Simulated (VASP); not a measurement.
## Ti3Al: single point with PBEsol

Crystal: Ti3Al.

```
Ti Al
1.0
     2.89539    0.00000    0.00000
    -1.44769    2.50748    0.00000
     0.00000    0.00000    9.13832
Ti Al
3 1
Direct
  0.66667 0.33333 0.00000
  0.33333 0.66667 0.75118
  0.33333 0.66667 0.24882
  0.66667 0.33333 0.50000
```

```yaml
Program: VASP 6.6.1
Task: single point
Functional: PBEsol
Potentials_or_basis: VASP PAW PBE potentials, release 64 (Ti_sv, Al)
Cutoff: 500 eV
k_mesh: 6 × 6 × 2
Occupations: gaussian, width 0.1 eV
Spin: no spin polarisation
```

The pressure is 0.0 GPa. The largest force is 0.053 eV/Å and the band gap on the k mesh is zero (an odd number of electrons rules out a gap without spin polarisation).

Forces on the atoms (eV/Å):
```
Ti   0.000  0.000  0.000
Ti   0.000  0.000 -0.053
Ti   0.000  0.000  0.053
Al   0.000  0.000  0.000
```

Stress tensor (GPa, compression positive):
```
-0.33  0.00  0.00
 0.00 -0.33  0.00
 0.00  0.00  0.54
```

Levels at points of the mesh, in eV from the Fermi level:
| k point | band 16 | band 17 | band 18 | band 19 | band 20 | band 21 | band 22 | band 23 | band 24 | band 25 |
| --- | --- | --- | --- | --- | --- | --- | --- | --- | --- | --- |
| (0.00, 0.00, 0.00) | -2.56 | -0.78 | 0.51 | 0.73 | 0.80 | 0.80 | 0.91 | 0.91 | 1.23 | 1.23 |
| (0.50, 0.00, 0.00) | -2.19 | -1.53 | -1.29 | -0.67 | -0.39 | 0.88 | 1.04 | 1.15 | 1.78 | 2.51 |
| (0.00, 0.00, 0.50) | -3.19 | -1.06 | 0.46 | 0.76 | 0.80 | 0.80 | 0.90 | 0.90 | 1.24 | 1.24 |
| (0.50, 0.00, 0.50) | -2.10 | -1.60 | -1.27 | -0.99 | -0.01 | 0.84 | 0.90 | 1.08 | 1.90 | 2.71 |

Run time: 34 s on 1 thread of Intel Xeon 8481C (shared host), peak memory 0.19 GiB.

Caveat: the k points lie up to 0.42 Å⁻¹ apart, too coarse for converged energies and pressures of a metal; the PAW data sets were made with another functional, which shifts forces and pressure a little.
